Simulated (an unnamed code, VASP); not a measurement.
AlN: VASP beside the unnamed code

```
Al N
1.0
     0.00000    2.42992    2.42992
     2.42992    0.00000    2.42992
     2.42992    2.42992    0.00000
Al N
1 1
Direct
  0.00000 0.00000 0.00000
  0.75000 0.75000 0.75000
```

Change from the starting cell: species swapped into the CdSe type (F-43m, No. 216).

Alike in both runs: task relaxation of cell and atoms; functional PBE; k mesh 5 × 5 × 5; occupations gaussian, width 0.15 eV; no spin polarisation.

```csv
,VASP,unnamed code
version,VASP 6.6.1,unnamed code
potentials or method,"VASP PAW PBE potentials, release 64 (Al, N), cutoff 600 eV","scalar-relativistic, plane waves, PAW"
valence electrons in the cell,8,8
```

|  | VASP | unnamed code | unnamed code less VASP |
| --- | --- | --- | --- |
| gap on the k mesh at the Fermi level, each at its own relaxed structure (eV) | 3.86 | 3.87 | +0.003 |
| relaxed volume (Å³/atom) | 10.68 | 10.71 | +0.027 |
| relaxed cell length with the largest relative difference (Å) | 3.114 | 3.117 | +0.0027 |

The k mesh is coarse, so the values compare programs but aren't converged. Noted on VASP's run: the volume moved by over 15 %.

Time and hardware:

|  | VASP | unnamed code |
| --- | --- | --- |
| wall time | not given | 2.6 s |
| run on | 1 core | 1 thread |
| processor | Intel Xeon Platinum 8488C (Sapphire Rapids) | Arm Neoverse V1 |
| launch command | `mpirun -np 1 vasp_std > vasp.out` | `dft run input.yaml --threads 1 --pin off --max-ram 2560MiB --backend cpu --events-out ev --progress --plain --runs-dir out` |

Each run was timed once on a host shared with other jobs, which can slow it. The unnamed code's time covers its whole relaxation, of 5 steps. The unnamed code was a development build. These times show the scale of the cost.
